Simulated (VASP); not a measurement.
# BN (F-43m) in VASP: settings compared

BN is run at these levels: PBE0, HF; tasks: single point.

Program: VASP 6.6.1. These are calculated values, not measurements. Logs are shortened: lines on timing, memory, paths and dates and some standing lists are left out, and cuts for length are marked.

## Step 1: The cell of the first run

It takes space group F-43m (No. 216, cubic). Conventional cell: a = 3.610 Å, b = 3.610 Å, c = 3.610 Å, α = 90.00°, β = 90.00°, γ = 90.00°. B (site symmetry -43m) has 4 N at 1.56 Å within 2.1 Å. Within 2.1 Å of N (site symmetry -43m) lie 4 B at 1.56 Å.

## Step 2: Single point, PBE0

Input file POSCAR:

```
BN
1.0
    0.0000000000      1.8048245570      1.8048245570
    1.8048245570      0.0000000000      1.8048245570
    1.8048245570      1.8048245570      0.0000000000
B N
1 1
Direct
    0.0000000000      0.0000000000      0.0000000000
    0.2500000000      0.2500000000      0.2500000000
```

Input file INCAR.step1:

```
PREC = Accurate ; ENCUT = 520
EDIFF = 1E-5 ; ISMEAR = 0
SIGMA = 0.01 ; LREAL = False
LASPH = True ; NELM = 100
ALGO = Normal ; ISIF = 2
LWAVE = True ; LCHARG = False
NBANDS = 11 ; GGA = PE
```

Input file INCAR.step2:

```
PREC = Accurate ; ENCUT = 520
EDIFF = 1E-6 ; ISMEAR = 0
SIGMA = 0.01 ; LREAL = False
LASPH = True ; NELM = 100
ALGO = Normal ; ISIF = 2
LWAVE = False ; LCHARG = False
GGA = PE ; LHFCALC = True
AEXX = 0.25 ; PRECFOCK = Normal
NBANDS = 11 ; ISTART = 1
```

Input file KPOINTS:

```
regular mesh
0
Gamma
  8 8 8
```

Potentials or basis: VASP PAW PBE potentials, release 64 (B, N).

Started as:

```console
$ cat potpaw_PBE.64/B/POTCAR potpaw_PBE.64/N/POTCAR > POTCAR
$ cp INCAR.step1 INCAR
$ mpirun -np 1 vasp_std > vasp.out
$ cp INCAR.step2 INCAR
$ mpirun -np 1 vasp_std > vasp.out
```

OUTCAR:

```text
PREC = Accurate
   ENCUT = 520
   EDIFF = 1E-6
   ISMEAR = 0
   LREAL = False
   LASPH = True
   NELM = 100
   ISIF = 2
   GGA = PE
   LHFCALC = True
   AEXX = 0.25
   PRECFOCK = Normal
   ISTART = 1

 ion  position               nearest neighbor table
   1  0.000  0.000  0.000-   2 1.56   2 1.56   2 1.56   2 1.56
   2  0.250  0.250  0.250-   1 1.56   1 1.56   1 1.56   1 1.56

  LATTYP: Found a face centered cubic cell.
 ALAT       =     3.6096491140

  Lattice vectors:

 A1 = (   0.0000000000,   1.8048245570,   1.8048245570)
 A2 = (   1.8048245570,   0.0000000000,   1.8048245570)
 A3 = (   1.8048245570,   1.8048245570,   0.0000000000)

Analysis of symmetry for initial positions (statically):
=====================================================================
 Subroutine PRICEL returns:
 Original cell was already a primitive cell.

 Routine SETGRP: Setting up the symmetry group for a
 face centered cubic supercell.

 Subroutine GETGRP returns: Found 24 space group operations
 (whereof 24 operations were pure point group operations)
 out of a pool of 48 trial point group operations.

The static configuration has the point symmetry T_d .

Analysis of symmetry for dynamics (positions and initial velocities):
=====================================================================
 Subroutine PRICEL returns:
 Original cell was already a primitive cell.

 Routine SETGRP: Setting up the symmetry group for a
 face centered cubic supercell.

 Subroutine GETGRP returns: Found 24 space group operations
 (whereof 24 operations were pure point group operations)
 out of a pool of 48 trial point group operations.

The dynamic configuration has the point symmetry T_d .

 Subroutine INISYM returns: Found 24 space group operations
 (whereof 24 operations are pure point group operations),
 and found     1 'primitive' translations

----------------------------------------------------------------------------------------

                                     Primitive cell

  volume of cell :      11.7580

  direct lattice vectors                    reciprocal lattice vectors
     0.000000000  1.804824557  1.804824557    -0.277035238  0.277035238  0.277035238
     1.804824557  0.000000000  1.804824557     0.277035238 -0.277035238  0.277035238
     1.804824557  1.804824557  0.000000000     0.277035238  0.277035238 -0.277035238

  length of vectors
     2.552407366  2.552407366  2.552407366     0.479839107  0.479839107  0.479839107

  position of ions in fractional coordinates (direct lattice)
     0.000000000  0.000000000  0.000000000
     0.250000000  0.250000000  0.250000000

  ion indices of the primitive-cell ions
   primitive index   ion index
                 1           1
                 2           2

----------------------------------------------------------------------------------------

 KPOINTS: regular mesh

Automatic generation of k-mesh.
 Grid dimensions read from file:
 generate k-points for:    8    8    8

 Generating k-lattice:

  Cartesian coordinates                     Fractional coordinates (reciprocal lattice)
    -0.034629405  0.034629405  0.034629405     0.125000000  0.000000000  0.000000000
     0.034629405 -0.034629405  0.034629405     0.000000000  0.125000000  0.000000000
     0.034629405  0.034629405 -0.034629405     0.000000000  0.000000000  0.125000000

  Length of vectors
     0.059979888  0.059979888  0.059979888

  Shift w.r.t. Gamma in fractional coordinates (k-lattice)
     0.000000000  0.000000000  0.000000000

 Subroutine IBZKPT returns following result:
 ===========================================

 Found     29 irreducible k-points:

 Following reciprocal coordinates:
            Coordinates               Weight
  0.000000  0.000000  0.000000      1.000000
  0.125000  0.000000  0.000000      8.000000
  0.250000  0.000000  0.000000      8.000000
  0.375000  0.000000  0.000000      8.000000
  0.500000  0.000000  0.000000      4.000000
  0.125000  0.125000  0.000000      6.000000
[... 16 lines left out ...]
  0.500000  0.250000  0.125000     48.000000
 -0.375000  0.250000  0.125000     24.000000
 [... further k-points ...]
   k-points           NKPTS =     29   k-points in BZ     NKDIM =    512   number of bands    NBANDS=     11
   number of dos      NEDOS =    301   number of ions     NIONS =      2
   total plane-waves  NPLWV =   8000
   dimension x,y,z NGX =    20 NGY =   20 NGZ =   20
   dimension x,y,z NGXF=    40 NGYF=   40 NGZF=   40
   ions per type =               1   1
   NGX,Y,Z   is equivalent  to a cutoff of  13.03, 13.03, 13.03 a.u.
   NGXF,Y,Z  is equivalent  to a cutoff of  26.05, 26.05, 26.05 a.u.
 SYSTEM =  unknown system
   PREC   = accura    normal or accurate (medium, high low for compatibility)
   ISTART =      1    job   : 0-new  1-cont  2-samecut
   ICHARG =      0    charge: 1-file 2-atom 10-const
   ISPIN  =      1    spin polarized calculation?
   LNONCOLLINEAR =      F non collinear calculations
   LSORBIT =      F    spin-orbit coupling
   LASPH  =      T    aspherical Exc in radial PAW
   ENCUT  =  520.0 eV  38.22 Ry    6.18 a.u.   4.75  4.75  4.75*2*pi/ulx,y,z
   NELM   =    100;   NELMIN=  2; NELMDL=  0     # of ELM steps
   EDIFF  = 0.1E-05   stopping-criterion for ELM
   LREAL  =      F    real-space projection
   EDIFFG = 0.1E-04   stopping-criterion for IOM
   NSW    =      0    number of steps for IOM
   IBRION =     -1    ionic relax: 0-MD 1-quasi-New 2-CG
   NFREE  =      0    steps in history (QN), initial steepest desc. (CG)
   ISIF   =      2    stress and relaxation
   ISYM   =      3    0-nonsym 1-usesym 2-fastsym
   POTIM  = 0.5000    time-step for ionic-motion
   TEBEG  =    0.0;   TEEND  =   0.0 temperature during run
   PSTRESS=    0.0 pullay stress
   NELECT =       8.0000    total number of electrons
   NUPDOWN=      -1.0000    fix difference up-down
   EMIN   =  10.00;   EMAX   =-10.00  energy-range for DOS
   EFERMI =   0.00;   METHOD = LEGACY
   ISMEAR =     0;   SIGMA  =   0.01  broadening in eV -4-tet -1-fermi 0-gaus
   EFERMI_NEDOS =   21; number of points for ismear=-14 and -15
   IALGO  =     38    algorithm
   IMIX   =      1    mixing-type and parameters
     AMIX     =   0.40;   BMIX     =  1.00
     AMIX_MAG =   1.60;   BMIX_MAG =  1.00
  volume/ion in A,a.u.               =       5.88        39.67
  Fermi-wavevector in a.u.,A,eV,Ry     =   1.439881  2.720980 28.208365  2.073256
  Thomas-Fermi vector in A             =   2.558687
   LORBIT       =      0    0 simple, 1 ext, 2 COOP (PROOUT), +10 PAW based schemes
   GGA     = PE    functional components
   LHFCALC =     T    Hartree Fock is set to
   PRECFOCK=normal    Normal, Fast or Accurate (Low or Medium for compatibility)
   ENCUT4O =  -1.0   cutoff for four orbital integrals eV
   NKREDX  =     1    reduce k-point grid by
   NKREDY  =     1    reduce k-point grid by
   NKREDZ  =     1    reduce k-point grid by
   AEXX    =    0.2500 exact exchange contribution
   HFSCREEN=    0.0000 screening length (either q_TF or 0.3 A-1)
   HFSCREENC=   0.0000 screening length for correlation (either q_TF or 0.3 A-1)
   ENCUTFOCK=  -1.0 apply spherical cutoff to Coloumb kernel
   IVDW    =     0    specifies the selected vdW correction
   LEPSILON=     F    determine dielectric tensor
   LRPA    =     F    only Hartree local field effects (RPA)
 non-spin polarized calculation
 Gauss-broadening in eV      SIGMA  =   0.01
  energy-cutoff  :      520.00
  volume of cell :       11.76
 maximum number of plane-waves:       332
  NGX = 16; NGY = 16; NGZ = 16

 number of electron       7.9999999 magnetization

 Free energy of the ion-electron system (eV)
  ---------------------------------------------------
  ext. energy  EPLUGINS =         0.00000000
  ---------------------------------------------------
  free energy    TOTEN  =       -21.28212661 eV

  energy without entropy =      -21.28212661  energy(sigma->0) =      -21.28212661

 E-fermi :   6.3758     XC(G=0): -10.0910

 val. band max:        6.2086239536   @ k =   0.0000   0.0000   0.0000
 cond. band min:      12.7630526149   @ k =   0.5000   0.5000   0.0000
 fundamental gap:      6.5544286614
 Fermi energy:         6.3757827394

 k-point     1 :       0.0000    0.0000    0.0000
  band No.  band energies     occupation
      1     -15.9826      2.00000
      2       6.2086      2.00000
      3       6.2086      2.00000
      4       6.2086      2.00000
      5      17.5576      0.00000
      6      17.5576      0.00000
      7      17.5576      0.00000
      8      19.2009      0.00000
      9      33.8160      0.00000
     10      36.8235      0.00000
     11      36.8235      0.00000

 k-point     2 :       0.1250    0.0000    0.0000
  band No.  band energies     occupation
      1     -15.5726      2.00000
      2       4.1678      2.00000
      3       5.7988      2.00000
      4       5.7988      2.00000
      5      17.9202      0.00000
      6      18.1780      0.00000
      7      18.1780      0.00000
      8      20.5024      0.00000
      9      33.2940      0.00000
     10      33.5673      0.00000
     11      33.5673      0.00000

 k-point     3 :       0.2500    0.0000    0.0000
  band No.  band energies     occupation
      1     -14.3828      2.00000
      2       0.2044      2.00000
      3       4.9822      2.00000
      4       4.9822      2.00000
      5      18.3877      0.00000
      6      19.1972      0.00000
      7      19.1972      0.00000
      8      22.7139      0.00000
      9      32.4160      0.00000
     10      32.5169      0.00000
     11      32.5169      0.00000

 k-point     4 :       0.3750    0.0000    0.0000
  band No.  band energies     occupation
      1     -12.6288      2.00000
      2      -3.5839      2.00000
      3       4.3255      2.00000
      4       4.3255      2.00000
      5      18.7598      0.00000
      6      19.5480      0.00000
      7      19.5480      0.00000
      8      24.0418      0.00000
      9      32.3299      0.00000
     10      34.2383      0.00000
     11      34.2383      0.00000

 k-point     5 :       0.5000    0.0000    0.0000
  band No.  band energies     occupation
      1     -11.4335      2.00000
      2      -5.5005      2.00000
      3       4.0861      2.00000
      4       4.0861      2.00000
      5      18.8978      0.00000
      6      19.5294      0.00000
      7      19.5294      0.00000
      8      24.4240      0.00000
      9      32.6272      0.00000
     10      36.2179      0.00000
     11      36.2848      0.00000
[... 211 lines left out ...]
 k-point    21 :       0.5000    0.5000    0.0000
  band No.  band energies     occupation
      1      -9.9418      2.00000
      2      -3.6226      2.00000
      3       0.8577      2.00000
      4       0.8577      2.00000
      5      12.7631      0.00000
      6      17.7509      0.00000
      7      27.5302      0.00000
      8      27.5302      0.00000
      9      30.3265      0.00000
     10      36.7955      0.00000
     11      42.9036      0.00000

 k-point    22 :       0.3750    0.2500    0.1250
  band No.  band energies     occupation
      1     -13.3685      2.00000
      2      -0.0548      2.00000
      3       1.9135      2.00000
      4       4.0036      2.00000
      5      17.2315      0.00000
      6      20.7777      0.00000
      7      21.5764      0.00000
      8      22.4225      0.00000
      9      28.5505      0.00000
     10      34.8497      0.00000
     11      36.6737      0.00000

 k-point    23 :       0.5000    0.2500    0.1250
  band No.  band energies     occupation
      1     -11.7306      2.00000
      2      -2.8088      2.00000
      3       1.0030      2.00000
      4       2.9971      2.00000
      5      18.0698      0.00000
      6      20.2087      0.00000
      7      22.8862      0.00000
      8      23.7995      0.00000
      9      29.2793      0.00000
     10      34.4771      0.00000
     11      36.8994      0.00000

 k-point    24 :      -0.3750    0.2500    0.1250
  band No.  band energies     occupation
      1     -10.6720      2.00000
      2      -4.4079      2.00000
      3       0.9121      2.00000
      4       2.4544      2.00000
      5      18.2394      0.00000
      6      20.0292      0.00000
      7      23.6078      0.00000
      8      25.0949      0.00000
      9      28.4959      0.00000
     10      35.2846      0.00000
     11      36.8454      0.00000

 [... further k-points ...]
[... 5 lines left out ...]
  --------------------------------------------------------------------------------------
  -------------------------------------------------------------------------------------
  Total       -0.2851547     -0.2851547     -0.2851547      0.0000000      0.0000000      0.0000000
  in kB      -38.8558303    -38.8558303    -38.8558303      0.0000000      0.0000000      0.0000000
  external PRESSURE =     -38.8558303 kB  Pullay stress =       0.0000000 kB

 VOLUME and BASIS-vectors are now :
 -----------------------------------------------------------------------------
  energy-cutoff  :      520.00
  volume of cell :       11.76
      direct lattice vectors                 reciprocal lattice vectors
     0.000000000  1.804824557  1.804824557    -0.277035238  0.277035238  0.277035238
     1.804824557  0.000000000  1.804824557     0.277035238 -0.277035238  0.277035238
     1.804824557  1.804824557  0.000000000     0.277035238  0.277035238 -0.277035238

 POSITION                                       TOTAL-FORCE (eV/Angst)
 -----------------------------------------------------------------------------------
      0.00000      0.00000      0.00000         0.000000      0.000000      0.000000
      0.90241      0.90241      0.90241        -0.000000     -0.000000     -0.000000
 -----------------------------------------------------------------------------------
    total drift:                               -0.000000     -0.000000     -0.000000

  FREE ENERGIE OF THE ION-ELECTRON SYSTEM (eV)
  ---------------------------------------------------
  free  energy   TOTEN  =       -21.2821266135 eV

  energy  without entropy=      -21.2821266135  energy(sigma->0) =      -21.28212661
```

Run time: 21 min. Hardware: 1 thread of AMD EPYC 7R43 (Zen 3), shared host; peak memory 0.09 GiB.

What came out:

- Free energy: -21.2821 eV
- Pressure: -3.9 GPa
- Band gap on the k mesh: 6.55 eV (least direct gap 11.35 eV)

Caveat: the cell stands under tension; the PAW data sets were made with another functional, which shifts forces and pressure a little.

(Continued in part 2 of 2.)
